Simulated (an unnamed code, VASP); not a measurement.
Y2Zr: VASP beside the unnamed code

```
Y Zr
1.0
     0.00000    4.44352    4.44352
     4.44352    0.00000    4.44352
     4.44352    4.44352    0.00000
Y Zr
4 2
Direct
  0.12500 0.12500 0.12500
  0.62500 0.12500 0.12500
  0.12500 0.12500 0.62500
  0.12500 0.62500 0.12500
  0.50000 0.50000 0.50000
  0.75000 0.75000 0.75000
```

Alike in both runs: functional PBE; k mesh 8 × 8 × 8; occupations gaussian, width 0.1 eV; no spin polarisation.

The unnamed code relaxed the structure, and its values are those at the end. VASP's run is a single point on that final structure, the one shown.

|  | VASP | unnamed code |
| --- | --- | --- |
| version | VASP 6.6.1 | unnamed code |
| potentials or method | VASP PAW PBE potentials, release 64 (Y_sv, Zr_sv) | scalar-relativistic, plane waves, PAW |
| plane-wave cutoff (eV) | 520 | 420 |
| valence electrons in the cell | 68 | 68 |

VASP gave:

```
gap on the k mesh at the Fermi level (eV) : none
pressure (GPa)                            : -0.1
```

Which values does the unnamed code return?

gap on the k mesh at the Fermi level (eV): none; pressure (GPa): 0.0.

A gap of «none» marks a metal or a gap that the smearing closes.

Cost of the runs:

- unnamed code: 47 s of wall time on 1 thread of an Arm Neoverse V1, started by `dft run input.yaml --threads 1 --pin off --max-ram 2560MiB --backend cpu --events-out ev --progress --plain --runs-dir out`.

Each time is that of a single run on a host shared with other jobs, which can slow it. The unnamed code's time covers its whole relaxation, of 3 steps. The unnamed code was a development build.
